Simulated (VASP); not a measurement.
# ZnO in VASP: single point with PBE

Aim: the single point of ZnO with PBE.

Everything below comes from runs of VASP 6.6.1. Logs are shortened: lines on timing, memory, paths and dates and some standing lists are left out, and cuts for length are marked.

**1. The cell of the first run**

The cell holds a slab with vacuum, 24 atoms: a = 6.559 Å, b = 5.293 Å, c = 27.102 Å, α = 90.00°, β = 90.00°, γ = 90.00°.

**2. Single point, PBE**

File INCAR:

```
ALGO     = Normal         # electronic algorithm
DIPOL    = 0.5 0.5 0.416
EDIFF    = 1E-7           # SCF threshold, eV
ENCUT    = 520            # plane-wave cutoff, eV
GGA      = PE             # functional
IDIPOL   = 3            
ISIF     = 2              # what is computed and relaxed
ISMEAR   = 0              # smearing method
LASPH    = T              # aspherical terms in the spheres
LCHARG   = F              # write CHGCAR
LDIPOL   = T            
LREAL    = Auto         
LWAVE    = F              # write WAVECAR
NBANDS   = 126            # bands
NELM     = 80             # most SCF steps
PREC     = Accurate       # precision mode
SIGMA    = 0.05           # smearing width, eV
```

File KPOINTS:

```
k-points
0
Gamma
  3 3 1
```

File POSCAR:

```
ZnO
1.0
    6.5589506404      0.0000000000      0.0000000000
    0.0000000000      5.2931304652      0.0000000000
    0.0000000000      0.0000000000     27.1019208562
Zn O
12 12
Direct
    0.5000000000      0.9984973118      0.2951820295
    0.0000000000      0.9984973118      0.2951820295
    0.7500000000      0.4984973118      0.3301132428
    0.2500000000      0.4984973118      0.3301132428
    0.7500000000      0.9984973118      0.3999756695
    0.2500000000      0.9984973118      0.3999756695
    0.0003489109      0.4944346738      0.4322458881
    0.4996510891      0.4944346738      0.4322458881
   -0.0000560936      0.9959070278      0.5076060592
    0.5000560936      0.9959070278      0.5076060592
    0.2500000000      0.4637951888      0.5281239246
    0.7500000000      0.4600450373      0.5259533203
    0.5000000000      0.6194026882      0.2951820295
    0.0000000000      0.6194026882      0.2951820295
    0.7500000000      0.1194026882      0.3301132428
    0.2500000000      0.1194026882      0.3301132428
    0.7500000000      0.6194026882      0.3999756695
    0.2500000000      0.6194026882      0.3999756695
   -0.0000880096      0.1174572488      0.4339988573
    0.5000880096      0.1174572488      0.4339988573
    0.0002193323      0.6181876655      0.5042928851
    0.4997806677      0.6181876655      0.5042928851
    0.2500000000      0.1120989993      0.5377887663
    0.7500000000      0.1131033950      0.5381899519
```

Potentials or basis: VASP PAW PBE potentials, release 64 (Zn, O).

Started as:

```bash
$ cat potpaw_PBE.64/Zn/POTCAR potpaw_PBE.64/O/POTCAR > POTCAR
$ mpirun -np 1 vasp_std > vasp.out
```

OUTCAR:

```text
EDIFF = 1E-7
   ENCUT = 520
   GGA = PE
   ISIF = 2
   ISMEAR = 0
   LASPH = T
   LREAL = Auto
   NELM = 80
   PREC = Accurate

 ion  position               nearest neighbor table
   1  0.500  0.998  0.295-  15 2.00  16 2.00  13 2.01
   2  0.000  0.998  0.295-  15 2.00  16 2.00  14 2.01
   3  0.750  0.498  0.330-  13 2.00  14 2.00  17 2.00  15 2.01
   4  0.250  0.498  0.330-  13 2.00  14 2.00  18 2.00  16 2.01
   5  0.750  0.998  0.400-  19 1.98  20 1.98  15 2.00  17 2.01
   6  0.250  0.998  0.400-  19 1.98  20 1.98  16 2.00  18 2.01
   7  0.000  0.494  0.432-  18 1.97  17 1.97  19 2.00  21 2.06  12 3.03
   8  0.500  0.494  0.432-  18 1.97  17 1.97  20 2.00  22 2.06  12 3.03
   9  1.000  0.996  0.508-  23 1.93  24 1.94  21 2.00  19 2.10  12 3.00  11 3.02
  10  0.500  0.996  0.508-  23 1.93  24 1.94  22 2.00  20 2.10  12 3.00  11 3.02
  11  0.250  0.464  0.528-  23 1.88  22 1.94  21 1.94  10 3.02   9 3.02
  12  0.750  0.460  0.526-  24 1.87  22 1.93  21 1.93  10 3.00   9 3.00   8 3.03   7 3.03
  13  0.500  0.619  0.295-   3 2.00   4 2.00   1 2.01
  14  0.000  0.619  0.295-   3 2.00   4 2.00   2 2.01
  15  0.750  0.119  0.330-   1 2.00   2 2.00   5 2.00   3 2.01
  16  0.250  0.119  0.330-   1 2.00   2 2.00   6 2.00   4 2.01
  17  0.750  0.619  0.400-   7 1.97   8 1.97   3 2.00   5 2.01
  18  0.250  0.619  0.400-   7 1.97   8 1.97   4 2.00   6 2.01
  19  1.000  0.117  0.434-   5 1.98   6 1.98   7 2.00   9 2.10
  20  0.500  0.117  0.434-   5 1.98   6 1.98   8 2.00  10 2.10
  21  0.000  0.618  0.504-  12 1.93  11 1.94   9 2.00   7 2.06
  22  0.500  0.618  0.504-  12 1.93  11 1.94  10 2.00   8 2.06
  23  0.250  0.112  0.538-  11 1.88  10 1.93   9 1.93
  24  0.750  0.113  0.538-  12 1.87  10 1.94   9 1.94

  LATTYP: Found a simple orthorhombic cell.
 ALAT       =     5.2931304652
 B/A-ratio  =     1.2391439590
 C/A-ratio  =     5.1202064703

  Lattice vectors:

 A1 = (   0.0000000000,  -5.2931304652,   0.0000000000)
 A2 = (   6.5589506404,   0.0000000000,   0.0000000000)
 A3 = (   0.0000000000,   0.0000000000,  27.1019208562)

Analysis of symmetry for initial positions (statically):
=====================================================================
 Subroutine PRICEL returns:
 Original cell was already a primitive cell.

 Routine SETGRP: Setting up the symmetry group for a
 simple orthorhombic supercell.

 Subroutine GETGRP returns: Found  2 space group operations
 (whereof  1 operations were pure point group operations)
 out of a pool of  8 trial point group operations.

The static configuration has the point symmetry C_1 .
 The point group associated with its full space group is C_1h.

Analysis of symmetry for dynamics (positions and initial velocities):
=====================================================================
 Subroutine PRICEL returns:
 Original cell was already a primitive cell.

 Routine SETGRP: Setting up the symmetry group for a
 simple orthorhombic supercell.

 Subroutine GETGRP returns: Found  2 space group operations
 (whereof  1 operations were pure point group operations)
 out of a pool of  8 trial point group operations.

The dynamic configuration has the point symmetry C_1 .
 The point group associated with its full space group is C_1h.

 Subroutine INISYM returns: Found  2 space group operations
 (whereof  1 operations are pure point group operations),
 and found     1 'primitive' translations

----------------------------------------------------------------------------------------

                                     Primitive cell

  volume of cell :     940.9077

  direct lattice vectors                    reciprocal lattice vectors
     6.558950640  0.000000000  0.000000000     0.152463413  0.000000000  0.000000000
     0.000000000  5.293130465  0.000000000     0.000000000  0.188924117  0.000000000
     0.000000000  0.000000000 27.101920856     0.000000000  0.000000000  0.036897754

  length of vectors
     6.558950640  5.293130465 27.101920856     0.152463413  0.188924117  0.036897754

  position of ions in fractional coordinates (direct lattice)
     0.500000000  0.998497312  0.295182029
     0.000000000  0.998497312  0.295182029
     0.750000000  0.498497312  0.330113243
     0.250000000  0.498497312  0.330113243
     0.750000000  0.998497312  0.399975670
     0.250000000  0.998497312  0.399975670
[... 16 lines left out ...]
     0.250000000  0.112098999  0.537788766
     0.750000000  0.113103395  0.538189952

  ion indices of the primitive-cell ions
   primitive index   ion index
                 1           1
                 2           2
                 3           3
                 4           4
                 5           5
                 6           6
[... 16 lines left out ...]
                23          23
                24          24

----------------------------------------------------------------------------------------

 KPOINTS: k-points

Automatic generation of k-mesh.
 Grid dimensions read from file:
 generate k-points for:    3    3    1

 Generating k-lattice:

  Cartesian coordinates                     Fractional coordinates (reciprocal lattice)
     0.050821138  0.000000000  0.000000000     0.333333333  0.000000000  0.000000000
     0.000000000  0.062974706  0.000000000     0.000000000  0.333333333  0.000000000
     0.000000000  0.000000000  0.036897754     0.000000000  0.000000000  1.000000000

  Length of vectors
     0.050821138  0.062974706  0.036897754

  Shift w.r.t. Gamma in fractional coordinates (k-lattice)
     0.000000000  0.000000000  0.000000000

 Subroutine IBZKPT returns following result:
 ===========================================

 Found      4 irreducible k-points:

 Following reciprocal coordinates:
            Coordinates               Weight
  0.000000  0.000000  0.000000      1.000000
  0.333333  0.000000  0.000000      2.000000
  0.000000  0.333333  0.000000      2.000000
  0.333333  0.333333  0.000000      4.000000
   k-points           NKPTS =      4   k-points in BZ     NKDIM =      4   number of bands    NBANDS=    126
   number of dos      NEDOS =    301   number of ions     NIONS =     24
   total plane-waves  NPLWV = 420000
   dimension x,y,z NGX =    50 NGY =   40 NGZ =  210
   dimension x,y,z NGXF=   100 NGYF=   80 NGZF=  420
   ions per type =              12  12
   NGX,Y,Z   is equivalent  to a cutoff of  12.67, 12.56, 12.88 a.u.
   NGXF,Y,Z  is equivalent  to a cutoff of  25.35, 25.13, 25.76 a.u.
 SYSTEM =  unknown system
   PREC   = accura    normal or accurate (medium, high low for compatibility)
   ISTART =      0    job   : 0-new  1-cont  2-samecut
   ICHARG =      2    charge: 1-file 2-atom 10-const
   ISPIN  =      1    spin polarized calculation?
   LNONCOLLINEAR =      F non collinear calculations
   LSORBIT =      F    spin-orbit coupling
   LASPH  =      T    aspherical Exc in radial PAW
   ENCUT  =  520.0 eV  38.22 Ry    6.18 a.u.  12.20  9.84 50.39*2*pi/ulx,y,z
   NELM   =     80;   NELMIN=  2; NELMDL= -5     # of ELM steps
   EDIFF  = 0.1E-06   stopping-criterion for ELM
   LREAL  =      T    real-space projection
   EDIFFG = 0.1E-05   stopping-criterion for IOM
   NSW    =      0    number of steps for IOM
   IBRION =     -1    ionic relax: 0-MD 1-quasi-New 2-CG
   NFREE  =      0    steps in history (QN), initial steepest desc. (CG)
   ISIF   =      2    stress and relaxation
   ISYM   =      2    0-nonsym 1-usesym 2-fastsym
   POTIM  = 0.5000    time-step for ionic-motion
   TEBEG  =    0.0;   TEEND  =   0.0 temperature during run
   PSTRESS=    0.0 pullay stress
   NELECT =     216.0000    total number of electrons
   NUPDOWN=      -1.0000    fix difference up-down
   EMIN   =  10.00;   EMAX   =-10.00  energy-range for DOS
   EFERMI =   0.00;   METHOD = LEGACY
   ISMEAR =     0;   SIGMA  =   0.05  broadening in eV -4-tet -1-fermi 0-gaus
   EFERMI_NEDOS =   21; number of points for ismear=-14 and -15
   IALGO  =     38    algorithm
   IMIX   =      4    mixing-type and parameters
     AMIX     =   0.40;   BMIX     =  1.00
     AMIX_MAG =   1.60;   BMIX_MAG =  1.00
  volume/ion in A,a.u.               =      39.20       264.56
  Fermi-wavevector in a.u.,A,eV,Ry     =   1.002406  1.894273 13.671381  1.004818
  Thomas-Fermi vector in A             =   2.134891
   LORBIT       =      0    0 simple, 1 ext, 2 COOP (PROOUT), +10 PAW based schemes
   GGA     = PE    functional components
   LHFCALC =     F    Hartree Fock is set to
   AEXX    =    0.0000 exact exchange contribution
   IVDW    =     0    specifies the selected vdW correction
   LEPSILON=     F    determine dielectric tensor
   LRPA    =     F    only Hartree local field effects (RPA)
 non-spin polarized calculation
 Gauss-broadening in eV      SIGMA  =   0.05
  energy-cutoff  :      520.00
  volume of cell :      940.91
 maximum number of plane-waves:     25356
 NGX is ok and might be reduce to    50

 dipolmoment           0.000000      0.000000     -0.000001 electrons x Angstroem

 number of electron     216.0000000 magnetization

 dipolmoment           0.000000      0.000000      0.096227 electrons x Angstroem

 Free energy of the ion-electron system (eV)
  ---------------------------------------------------
  ext. energy  EPLUGINS =         0.00000000
  ---------------------------------------------------
  free energy    TOTEN  =      -102.74464399 eV

  energy without entropy =     -102.74464399  energy(sigma->0) =     -102.74464399

 E-fermi :  -3.0881     XC(G=0):  -3.8442

 val. band max:       -3.3440583276   @ k =   0.0000   0.0000   0.0000
 cond. band min:      -2.6630207079   @ k =   0.0000   0.0000   0.0000
 fundamental gap:      0.6810376197
 Fermi energy:        -3.0880570246

 k-point     1 :       0.0000    0.0000    0.0000
  band No.  band energies     occupation
      1     -21.5105      2.00000
      2     -21.3506      2.00000
      3     -21.1440      2.00000
      4     -21.1086      2.00000
      5     -21.0079      2.00000
      6     -20.7621      2.00000
[... 112 lines left out ...]
    119       2.3358      0.00000
    120       2.5333      0.00000

 k-point     2 :       0.3333    0.0000    0.0000
  band No.  band energies     occupation
      1     -21.4269      2.00000
      2     -21.2895      2.00000
      3     -21.2465      2.00000
      4     -21.1661      2.00000
      5     -20.9524      2.00000
      6     -20.8318      2.00000
[... 112 lines left out ...]
    119       2.7997      0.00000
    120       2.9395      0.00000

 k-point     3 :       0.0000    0.3333    0.0000
  band No.  band energies     occupation
      1     -21.4195      2.00000
      2     -21.3129      2.00000
      3     -21.1257      2.00000
      4     -21.0792      2.00000
      5     -20.9910      2.00000
      6     -20.7810      2.00000
[... 112 lines left out ...]
    119       2.0937      0.00000
    120       2.4433      0.00000

 k-point     4 :       0.3333    0.3333    0.0000
  band No.  band energies     occupation
      1     -21.3492      2.00000
      2     -21.2560      2.00000
      3     -21.2026      2.00000
      4     -21.1391      2.00000
      5     -20.9407      2.00000
      6     -20.8355      2.00000
[... 112 lines left out ...]
    119       2.5353      0.00000
    120       2.6623      0.00000
 [bands above 120 left out]

------------------------ aborting loop because EDIFF is reached ----------------------------------------

 vacuum level on the upper side and lower side of the slab       (xc-potential included)         0.158        -0.333

  FORCE on cell =-STRESS in cart. coord.  units (eV):
  Direction    XX          YY          ZZ          XY          YZ          ZX
  --------------------------------------------------------------------------------------
  -------------------------------------------------------------------------------------
  Total        2.7986315     -1.4274001      0.1777146      0.0000000      0.7773730      0.0000000
  in kB        4.7655087     -2.4305763      0.3026123      0.0000000      1.3237105      0.0000000
  external PRESSURE =       0.8791816 kB  Pullay stress =       0.0000000 kB

 VOLUME and BASIS-vectors are now :
 -----------------------------------------------------------------------------
  energy-cutoff  :      520.00
  volume of cell :      940.91
      direct lattice vectors                 reciprocal lattice vectors
     6.558950640  0.000000000  0.000000000     0.152463413  0.000000000  0.000000000
     0.000000000  5.293130465  0.000000000     0.000000000  0.188924117  0.000000000
     0.000000000  0.000000000 27.101920856     0.000000000  0.000000000  0.036897754

 POSITION                                       TOTAL-FORCE (eV/Angst)
 -----------------------------------------------------------------------------------
      3.27948      5.28518      8.00000         0.001021     -1.343767      1.133546
      0.00000      5.28518      8.00000        -0.001021     -1.343767      1.133546
      4.91921      2.63861      8.94670         0.000000      0.656619     -0.917420
      1.63974      2.63861      8.94670         0.000000      0.657463     -0.921396
      4.91921      5.28518     10.84011         0.000000     -0.157765      0.260805
      1.63974      5.28518     10.84011         0.000000     -0.153830      0.269554
[... 16 lines left out ...]
      1.63974      0.59335     14.57511         0.000000      0.125883      0.069512
      4.91921      0.59867     14.58598         0.000000     -0.070902     -0.000892
 -----------------------------------------------------------------------------------
    total drift:                                0.000000      0.008340     -0.018808

  FREE ENERGIE OF THE ION-ELECTRON SYSTEM (eV)
  ---------------------------------------------------
  free  energy   TOTEN  =      -102.7446439935 eV

  energy  without entropy=     -102.7446439935  energy(sigma->0) =     -102.74464399

 vacuum level on the upper side and lower side of the slab         2.220         1.719
```

Wall time 25 min (1 thread of Intel Xeon Platinum 8259CL at 2.50GHz (Skylake/Cascade Lake), shared host); peak memory 0.96 GiB.

What came out:

```yaml
Free_energy: -102.7446 eV
Largest_force: 1.758 eV/Å
Band_gap_on_the_k_mesh: 0.68 eV
```

Forces on the atoms (eV/Å):
```
Zn   0.001 -1.344  1.134
Zn  -0.001 -1.344  1.134
Zn   0.000  0.657 -0.917
Zn   0.000  0.657 -0.921
Zn   0.000 -0.158  0.261
Zn   0.000 -0.154  0.270
Zn  -0.001 -0.014  0.004
Zn   0.001 -0.014  0.004
Zn  -0.028  0.041  0.030
Zn   0.028  0.041  0.030
Zn   0.000 -0.180 -0.082
Zn   0.000 -0.016  0.089
O    0.000  0.707  0.174
O    0.000  0.707  0.174
O    0.000  0.088 -1.000
O    0.000  0.088 -0.997
O    0.000  0.051  0.249
O    0.000  0.067  0.217
O    0.001 -0.009  0.011
O   -0.001 -0.009  0.011
O    0.052  0.041  0.030
O   -0.052  0.041  0.030
O    0.000  0.126  0.070
O    0.000 -0.071 -0.001
```

Caveat: semilocal functionals underestimate gaps, and a narrow one can read as zero.
